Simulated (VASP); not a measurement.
# KCl (Fm-3m) in VASP: further runs

KCl is run at these levels: PBE; tasks: relaxation of cell and atoms.

All numbers are computed with VASP 6.6.1; they aren't measurements. Logs are shortened: lines on timing, memory, paths and dates and some standing lists are left out, and cuts for length are marked.

## 1. The cell of the first run

The structure is cubic, space group Fm-3m (No. 225). Conventional cell: a = 6.385 Å, b = 6.385 Å, c = 6.385 Å, α = 90.00°, β = 90.00°, γ = 90.00°. K (site symmetry m-3m) has 6 Cl at 3.19 Å within 4.2 Å. Within 4.2 Å of Cl (site symmetry m-3m) lie 6 K at 3.19 Å.

## 2. Relaxation of cell and atoms, PBE

Contents of INCAR:

```
  PREC = Accurate
  ENCUT = 500
  EDIFF = 1E-7
  ISMEAR = 0
  SIGMA = 0.02
  LREAL = False
  LASPH = True
  NELM = 120
  ALGO = Normal
  ISIF = 3
  LWAVE = False
  LCHARG = False
  GGA = PE
  IBRION = 2
  NSW = 80
  EDIFFG = -0.01
  GGA_COMPAT = False
  NELMIN = 4
```

Contents of KPOINTS:

```
regular mesh
0
Gamma
  6 6 6
```

Contents of POSCAR:

```
KCl
1.0
    0.0000000000      3.1923129451      3.1923129451
    3.1923129451      0.0000000000      3.1923129451
    3.1923129451      3.1923129451      0.0000000000
K Cl
1 1
Direct
    0.0000000000      0.0000000000      0.0000000000
    0.5000000000      0.5000000000      0.5000000000
```

Potentials or basis: VASP PAW PBE potentials, release 64 (K_sv, Cl).

Run with:

```sh
cat potpaw_PBE.64/K_sv/POTCAR potpaw_PBE.64/Cl/POTCAR > POTCAR
mpirun -np 1 vasp_std > vasp.out
```

OUTCAR:

```text
PREC = Accurate
   ENCUT = 500
   EDIFF = 1E-7
   ISMEAR = 0
   LREAL = False
   LASPH = True
   NELM = 120
   ISIF = 3
   GGA = PE
   IBRION = 2
   NSW = 80
   EDIFFG = -0.01
   NELMIN = 4

 ion  position               nearest neighbor table
   1  0.000  0.000  0.000-   2 3.19   2 3.19   2 3.19   2 3.19   2 3.19   2 3.19
   2  0.500  0.500  0.500-   1 3.19   1 3.19   1 3.19   1 3.19   1 3.19   1 3.19

  LATTYP: Found a face centered cubic cell.
 ALAT       =     6.3846258902

  Lattice vectors:

 A1 = (   0.0000000000,   3.1923129451,   3.1923129451)
 A2 = (   3.1923129451,   0.0000000000,   3.1923129451)
 A3 = (   3.1923129451,   3.1923129451,   0.0000000000)

Analysis of symmetry for initial positions (statically):
=====================================================================
 Subroutine PRICEL returns:
 Original cell was already a primitive cell.

 Routine SETGRP: Setting up the symmetry group for a
 face centered cubic supercell.

 Subroutine GETGRP returns: Found 48 space group operations
 (whereof 48 operations were pure point group operations)
 out of a pool of 48 trial point group operations.

The static configuration has the point symmetry O_h .

Analysis of symmetry for dynamics (positions and initial velocities):
=====================================================================
 Subroutine PRICEL returns:
 Original cell was already a primitive cell.

 Routine SETGRP: Setting up the symmetry group for a
 face centered cubic supercell.

 Subroutine GETGRP returns: Found 48 space group operations
 (whereof 48 operations were pure point group operations)
 out of a pool of 48 trial point group operations.

The dynamic configuration has the point symmetry O_h .

 Subroutine INISYM returns: Found 48 space group operations
 (whereof 48 operations are pure point group operations),
 and found     1 'primitive' translations

----------------------------------------------------------------------------------------

                                     Primitive cell

  volume of cell :      65.0648

  direct lattice vectors                    reciprocal lattice vectors
     0.000000000  3.192312945  3.192312945    -0.156626248  0.156626248  0.156626248
     3.192312945  0.000000000  3.192312945     0.156626248 -0.156626248  0.156626248
     3.192312945  3.192312945  0.000000000     0.156626248  0.156626248 -0.156626248

  length of vectors
     4.514612262  4.514612262  4.514612262     0.271284620  0.271284620  0.271284620

  position of ions in fractional coordinates (direct lattice)
     0.000000000  0.000000000  0.000000000
     0.500000000  0.500000000  0.500000000

  ion indices of the primitive-cell ions
   primitive index   ion index
                 1           1
                 2           2

----------------------------------------------------------------------------------------

 KPOINTS: regular mesh

Automatic generation of k-mesh.
 Grid dimensions read from file:
 generate k-points for:    6    6    6

 Generating k-lattice:

  Cartesian coordinates                     Fractional coordinates (reciprocal lattice)
    -0.026104375  0.026104375  0.026104375     0.166666667  0.000000000  0.000000000
     0.026104375 -0.026104375  0.026104375     0.000000000  0.166666667  0.000000000
     0.026104375  0.026104375 -0.026104375     0.000000000  0.000000000  0.166666667

  Length of vectors
     0.045214103  0.045214103  0.045214103

  Shift w.r.t. Gamma in fractional coordinates (k-lattice)
     0.000000000  0.000000000  0.000000000

 Subroutine IBZKPT returns following result:
 ===========================================

 Found     16 irreducible k-points:

 Following reciprocal coordinates:
            Coordinates               Weight
  0.000000  0.000000  0.000000      1.000000
  0.166667  0.000000  0.000000      8.000000
  0.333333  0.000000  0.000000      8.000000
  0.500000  0.000000  0.000000      4.000000
  0.166667  0.166667  0.000000      6.000000
  0.333333  0.166667  0.000000     24.000000
[... 8 lines left out ...]
 -0.333333  0.333333  0.166667     24.000000
 -0.333333  0.500000  0.166667     12.000000
   k-points           NKPTS =     16   k-points in BZ     NKDIM =     16   number of bands    NBANDS=     12
   number of dos      NEDOS =    301   number of ions     NIONS =      2
   total plane-waves  NPLWV =  46656
   dimension x,y,z NGX =    36 NGY =   36 NGZ =   36
   dimension x,y,z NGXF=    72 NGYF=   72 NGZF=   72
   ions per type =               1   1
   NGX,Y,Z   is equivalent  to a cutoff of  13.26, 13.26, 13.26 a.u.
   NGXF,Y,Z  is equivalent  to a cutoff of  26.51, 26.51, 26.51 a.u.
 SYSTEM =  unknown system
   PREC   = accura    normal or accurate (medium, high low for compatibility)
   ISTART =      0    job   : 0-new  1-cont  2-samecut
   ICHARG =      2    charge: 1-file 2-atom 10-const
   ISPIN  =      1    spin polarized calculation?
   LNONCOLLINEAR =      F non collinear calculations
   LSORBIT =      F    spin-orbit coupling
   LASPH  =      T    aspherical Exc in radial PAW
   ENCUT  =  500.0 eV  36.75 Ry    6.06 a.u.   8.23  8.23  8.23*2*pi/ulx,y,z
   NELM   =    120;   NELMIN=  4; NELMDL= -5     # of ELM steps
   EDIFF  = 0.1E-06   stopping-criterion for ELM
   LREAL  =      F    real-space projection
   EDIFFG = -.1E-01   stopping-criterion for IOM
   NSW    =     80    number of steps for IOM
   IBRION =      2    ionic relax: 0-MD 1-quasi-New 2-CG
   NFREE  =      1    steps in history (QN), initial steepest desc. (CG)
   ISIF   =      3    stress and relaxation
   ISYM   =      2    0-nonsym 1-usesym 2-fastsym
   POTIM  = 0.5000    time-step for ionic-motion
   TEBEG  =    0.0;   TEEND  =   0.0 temperature during run
   PSTRESS=    0.0 pullay stress
   NELECT =      16.0000    total number of electrons
   NUPDOWN=      -1.0000    fix difference up-down
   EMIN   =  10.00;   EMAX   =-10.00  energy-range for DOS
   EFERMI =   0.00;   METHOD = LEGACY
   ISMEAR =     0;   SIGMA  =   0.02  broadening in eV -4-tet -1-fermi 0-gaus
   EFERMI_NEDOS =   21; number of points for ismear=-14 and -15
   IALGO  =     38    algorithm
   IMIX   =      4    mixing-type and parameters
     AMIX     =   0.40;   BMIX     =  1.00
     AMIX_MAG =   1.60;   BMIX_MAG =  1.00
  volume/ion in A,a.u.               =      32.53       219.54
  Fermi-wavevector in a.u.,A,eV,Ry     =   1.025650  1.938198 14.312769  1.051959
  Thomas-Fermi vector in A             =   2.159502
   LORBIT       =      0    0 simple, 1 ext, 2 COOP (PROOUT), +10 PAW based schemes
   GGA     = PE    functional components
   LHFCALC =     F    Hartree Fock is set to
   AEXX    =    0.0000 exact exchange contribution
   IVDW    =     0    specifies the selected vdW correction
   LEPSILON=     F    determine dielectric tensor
   LRPA    =     F    only Hartree local field effects (RPA)
 conjugate gradient relaxation of ions
 non-spin polarized calculation
 Gauss-broadening in eV      SIGMA  =   0.02
  energy-cutoff  :      500.00
  volume of cell :       65.06
 maximum number of plane-waves:      1676
 NGX is ok and might be reduce to    36
   NGX = 17   NGY = 17   NGZ = 17

 number of electron      15.9999998 magnetization

 Free energy of the ion-electron system (eV)
  ---------------------------------------------------
  ext. energy  EPLUGINS =         0.00000000
  ---------------------------------------------------
  free energy    TOTEN  =        -6.81082865 eV

  energy without entropy =       -6.81082865  energy(sigma->0) =       -6.81082865

 E-fermi :  -1.8319     XC(G=0):  -7.3635

 val. band max:       -2.0088046783   @ k =   0.0000   0.0000   0.0000
 cond. band min:       3.0315162307   @ k =   0.0000   0.0000   0.0000
 fundamental gap:      5.0403209090
 Fermi energy:        -1.8319087053

 k-point     1 :       0.0000    0.0000    0.0000
  band No.  band energies     occupation
      1     -29.3151      2.00000
      2     -14.0799      2.00000
      3     -12.7747      2.00000
      4     -12.7747      2.00000
      5     -12.7747      2.00000
      6      -2.0088      2.00000
      7      -2.0088      2.00000
      8      -2.0088      2.00000
      9       3.0315      0.00000
     10       6.3437      0.00000
     11       6.3437      0.00000
     12       6.3437      0.00000

 k-point     2 :       0.1667    0.0000    0.0000
  band No.  band energies     occupation
      1     -29.3130      2.00000
      2     -14.1273      2.00000
      3     -12.7769      2.00000
      4     -12.7769      2.00000
      5     -12.7155      2.00000
      6      -2.3005      2.00000
      7      -2.0854      2.00000
      8      -2.0854      2.00000
      9       3.6421      0.00000
     10       6.1643      0.00000
     11       6.6728      0.00000
     12       6.6728      0.00000

 k-point     3 :       0.3333    0.0000    0.0000
  band No.  band energies     occupation
      1     -29.3088      2.00000
      2     -14.2120      2.00000
      3     -12.7810      2.00000
      4     -12.7810      2.00000
      5     -12.6067      2.00000
      6      -2.7818      2.00000
      7      -2.2310      2.00000
      8      -2.2310      2.00000
      9       4.8645      0.00000
     10       6.1633      0.00000
     11       7.5634      0.00000
     12       7.5634      0.00000
[... 166 lines left out ...]
 k-point    15 :      -0.3333    0.3333    0.1667
  band No.  band energies     occupation
      1     -29.3048      2.00000
      2     -14.1260      2.00000
      3     -12.8392      2.00000
      4     -12.8236      2.00000
      5     -12.6697      2.00000
      6      -2.6749      2.00000
      7      -2.4212      2.00000
      8      -2.3354      2.00000
      9       5.8569      0.00000
     10       6.0926      0.00000
     11       7.5389      0.00000
     12       7.8200      0.00000

 k-point    16 :      -0.3333    0.5000    0.1667
  band No.  band energies     occupation
      1     -29.3041      2.00000
      2     -14.0573      2.00000
      3     -12.8757      2.00000
      4     -12.8396      2.00000
      5     -12.7243      2.00000
      6      -2.5536      2.00000
      7      -2.3995      2.00000
      8      -2.3496      2.00000
      9       5.2317      0.00000
     10       6.7838      0.00000
     11       6.8597      0.00000
     12       7.9770      0.00000

------------------------ aborting loop because EDIFF is reached ----------------------------------------

  FORCE on cell =-STRESS in cart. coord.  units (eV):
  Direction    XX          YY          ZZ          XY          YZ          ZX
  --------------------------------------------------------------------------------------
  -------------------------------------------------------------------------------------
  Total       -0.0074970     -0.0074970     -0.0074970      0.0000000      0.0000000      0.0000000
  in kB       -0.1846094     -0.1846094     -0.1846094      0.0000000      0.0000000      0.0000000
  external PRESSURE =      -0.1846094 kB  Pullay stress =       0.0000000 kB

 VOLUME and BASIS-vectors are now :
 -----------------------------------------------------------------------------
  energy-cutoff  :      500.00
  volume of cell :       65.06
      direct lattice vectors                 reciprocal lattice vectors
     0.000000000  3.192312945  3.192312945    -0.156626248  0.156626248  0.156626248
     3.192312945  0.000000000  3.192312945     0.156626248 -0.156626248  0.156626248
     3.192312945  3.192312945  0.000000000     0.156626248  0.156626248 -0.156626248

 POSITION                                       TOTAL-FORCE (eV/Angst)
 -----------------------------------------------------------------------------------
      0.00000      0.00000      0.00000        -0.000000     -0.000000     -0.000000
      3.19231      3.19231      3.19231         0.000000      0.000000      0.000000
 -----------------------------------------------------------------------------------
    total drift:                                0.000000      0.000000      0.000000

  FREE ENERGIE OF THE ION-ELECTRON SYSTEM (eV)
  ---------------------------------------------------
  free  energy   TOTEN  =        -6.8108286503 eV

  energy  without entropy=       -6.8108286503  energy(sigma->0) =       -6.81082865

 reached required accuracy - stopping structural energy minimisation
```

It took 13 s on 1 thread of Intel Xeon Platinum 8488C (Sapphire Rapids), shared host; peak memory 0.2 GiB.

Results:

```yaml
Free_energy: -6.8108 eV
Pressure_after_relaxing: 0.0 GPa
Band_gap_on_the_k_mesh: 5.04 eV, direct
```

Final structure:
```
K Cl
1.0
     0.00000    3.19231    3.19231
     3.19231    0.00000    3.19231
     3.19231    3.19231    0.00000
K Cl
1 1
Cartesian
  0.0000 0.0000 0.0000
  3.1923 3.1923 3.1923
```

Caveat: the relaxation stopped at its first step, so nothing moved. As with any semilocal functional, this PBE gap is likely too small.

(Part 1 of 2 ends here.)
